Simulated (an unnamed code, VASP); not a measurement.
## InSb in VASP and in the unnamed code

```
In Sb
1.0
    -0.02649    3.28471    3.31120
     3.28471   -0.02649    3.31120
     3.25823    3.25823    0.00000
In Sb
1 1
Cartesian
  0.0000 0.0000 -0.0083
  1.6291 1.6291 1.6639
```

Change from the starting cell: strained cell.

Alike in both runs: functional r2SCAN; k mesh 10 × 10 × 10; occupations gaussian, width 0.1 eV; no spin polarisation.

The unnamed code relaxed the structure, and its values are those at the end. VASP's run is a single point on that final structure, the one shown.

```csv
,VASP,unnamed code
version,VASP 6.6.1,unnamed code
potentials or method,"VASP PAW PBE potentials, release 64 (In_d, Sb)","scalar-relativistic, plane waves, PAW"
plane-wave cutoff (eV),550,500
valence electrons in the cell,18,28
```

```tsv
	VASP	unnamed code	unnamed code less VASP
gap on the k mesh at the Fermi level (eV)	0.08	0.07	-0.001
least direct gap on the mesh (eV)	0.08	0.07	-0.001
pressure (GPa)	-0.6	-0.6	+0.02
```

VASP's potentials were made for PBE, not for r2SCAN. The functional is the same, so the differences come from potentials, cutoffs and numerics. VASP's potentials hold 18 valence electrons a cell and the unnamed code's 28, so a difference there can come from the potentials and not from the codes. The unnamed code's warnings: stress scf threshold loose.

Neither program's run includes spin-orbit coupling.

How long it took:

|  | VASP | unnamed code |
| --- | --- | --- |
| wall time | not given | 42 s |
| run on | 1 core | 4 threads |
| processor | virtual AMD Turin | AMD EPYC 7R43 (Zen 3) |
| launch command | `mpirun -np 1 vasp_std > vasp.out` | `dft run input.yaml --threads 4 --pin off --max-ram 10240MiB --backend cpu --events-out ev --progress --plain --runs-dir out` |

Each run was timed once on a host shared with other jobs, which can slow it. The unnamed code's time covers its whole relaxation, of 2 steps. The unnamed code was a development build.
